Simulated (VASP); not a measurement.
Fe:

```
CELL_PARAMETERS angstrom
0.00000 2.40338 2.40338
2.40338 0.00000 2.40338
2.40338 2.40338 0.00000
ATOMIC_POSITIONS crystal
Fe 0.12500 0.12500 0.12500
Fe 0.87500 0.87500 0.87500
```

Base run:

| Property | Result |
| --- | --- |
| Program | VASP 6.6.1 |
| Functional | PBEsol |
| Potentials or basis | VASP PAW PBE potentials, release 64 (Fe) |
| Cutoff | 520 eV |
| k mesh | 11 × 11 × 11 |
| Occupations | fermi-dirac, width 0.1 eV |
| Spin | no spin polarisation |

Its results: band gap on the k mesh zero (band 8 reaches 4.05 eV, above the bottom of band 9 at 3.35 eV); pressure -1.7 GPa.

Question: The run is repeated on the same cell with these changes: potentials or basis from VASP PAW PBE potentials, release 64 (Fe) to VASP PAW PBE potentials, release 64 (Fe_sv); cutoff from 520 eV to 600 eV; further incar settings from ALGO = Normal; EDIFF = 1e-06; NBANDS = 15 to ALGO = Normal; EDIFF = 1e-06; NBANDS = 23; valence electrons from 16 to 32. What comes out?

Answer: Band gap on the k mesh zero (band 16 reaches 9.19 eV, above the bottom of band 17 at 8.48 eV); pressure -2.9 GPa.

Caveats: the PAW data sets were made with another functional, which shifts forces and pressure a little; the run has no spin polarisation.

Cost: of two timed runs behind this (PBEsol single point; inputs of 2 atoms), the shorter took 18 s of wall time and the longer 53 s, on one MPI rank of AMD EPYC 9R14 (Zen 4) or Intel Xeon Platinum 8375C (Ice Lake). Launch command: `mpirun -np 1 vasp_std > vasp.out`. The hosts were shared with other jobs.
